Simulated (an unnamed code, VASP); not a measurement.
GaSb3 in VASP and in the unnamed code

The input INCAR:

```
SYSTEM = GaSb3
  PREC = Accurate
  ENCUT = 520
  EDIFF = 1E-7
  ISMEAR = 0
  SIGMA = 0.15
  LREAL = .FALSE.
  LASPH = .TRUE.
  NELM = 100
  ALGO = Normal
  ISIF = 2
  LWAVE = .FALSE.
  LCHARG = .TRUE.
  GGA = CA
  LELF = .TRUE.
  LVHAR = .TRUE.
  NBANDS = 22
```

Contents of KPOINTS:

```
regular mesh
0
G
  10 10 10
  0 0 0
```

Contents of POSCAR:

```
GaSb3
1.0
    0.0000000000      3.6505038435      3.8509165045
    3.6505038435      0.0000000000      3.8509165045
    3.6505038435      3.6505038435      0.0000000000
Ga Sb
1 3
Direct
    0.0000000000      0.0000000000      0.0000000000
    0.2500000000      0.2500000000      0.2500000000
    0.7500000000      0.7500000000      0.7500000000
    0.5000000000      0.5000000000      0.5000000000
```

Input for the unnamed code:

```yaml
crystal:
  lattice:
    - [0.0, 3.6505038435, 3.8509165045]
    - [3.6505038435, 0.0, 3.8509165045]
    - [3.6505038435, 3.6505038435, 0.0]
  atoms:
    - { symbol: Ga, position: [0.0, 0.0, 0.0] }
    - { symbol: Sb, position: [0.25, 0.25, 0.25] }
    - { symbol: Sb, position: [0.75, 0.75, 0.75] }
    - { symbol: Sb, position: [0.5, 0.5, 0.5] }
basis:
  ecutwfc: 420
kpoints:
  mp_grid: { grid: [10, 10, 10] }
hamiltonian:
  xc: lda
  pseudopotentials: { kind: paw, paw: { folder: soft_1 } }
scf:
  occupations: { method: gaussian, width: 0.15 }
output:
  forces: true
  stress: true
  eigenvalues: true
```

Alike in both runs: task single point; functional LDA; k mesh 10 × 10 × 10; occupations gaussian, width 0.15 eV; no spin polarisation.

|  | VASP | unnamed code |
| --- | --- | --- |
| version | VASP 6.6.1 | unnamed code |
| potentials or method | VASP PAW LDA potentials, release 64 (Ga_d, Sb), cutoff 520 eV | scalar-relativistic, plane waves, PAW |
| valence electrons in the cell | 28 | 58 |

|  | VASP | unnamed code | unnamed code less VASP |
| --- | --- | --- | --- |
| gap on the k mesh at the Fermi level (eV) | none | none | - |
| pressure (GPa) | -4.1 | -4.1 | -0.03 |
| traceless stress, the component that is largest in VASP (GPa) | -0.91 | -0.89 | +0.019 |

LDA's correlation is that of Perdew and Zunger in VASP and of Perdew and Wang (1992) in the unnamed code. A gap of «none» marks a metal or a gap that the smearing closes. VASP's potentials hold 28 valence electrons a cell and the unnamed code's 58, so a difference there can come from the potentials and not from the codes.

Spin-orbit coupling is off throughout.

How long it took:

|  | VASP | unnamed code |
| --- | --- | --- |
| wall time | not given | 19 s |
| run on | 1 core | 2 threads |
| processor | Intel Xeon 6975P-C | Arm Neoverse N1 |
| launch command | `mpirun -np 1 vasp_std > vasp.out` | `dft run input.yaml --threads 2 --pin off --max-ram 4096MiB --backend cpu --events-out ev --progress --plain --runs-dir out` |

Each time is that of a single run on a host shared with other jobs, which can slow it. A time includes anything else that the run computed. The unnamed code was a development build. These times show the scale of the cost.
